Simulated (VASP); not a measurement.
A run of VASP 6.6.1:

The input INCAR:

```
PREC = Accurate ; ENCUT = 600
EDIFF = 1E-6 ; ISMEAR = -1
SIGMA = 0.05 ; LREAL = F
LASPH = T ; NELM = 100
ALGO = Normal ; ISIF = 3
LWAVE = F ; LCHARG = F
GGA = RP ; IVDW = 13
IBRION = 2 ; NSW = 60
EDIFFG = -0.01
```

Contents of KPOINTS:

```
regular mesh
0
Gamma
  8 8 7
```

File POSCAR:

```
NbTe
1.0
    3.7029743866      0.0000000000      0.0000000000
   -1.8514871933      3.2068698884      0.0000000000
    0.0000000000      0.0000000000      3.6942110000
Te Nb
1 1
Direct
    0.6666666667      0.3333333333      0.0000000000
    0.0000000000      0.0000000000      0.5000000000
```

Potentials or basis: VASP PAW PBE potentials, release 64 (Te, Nb_sv).

Command:

```console
$ cat potpaw_PBE.64/Te/POTCAR potpaw_PBE.64/Nb_sv/POTCAR > POTCAR
$ mpirun -np 1 vasp_std > vasp.out
```

Hardware: 1 thread of AMD EPYC 9R45 96-Core Processor (Zen 5) (shared host).

Estimate the wall time of this run.

Run time: 73 s on 1 thread of AMD EPYC 9R45 96-Core Processor (Zen 5) (shared host), peak memory 0.17 GiB. Counts: scf iterations 59, k points 40, ion steps 8.
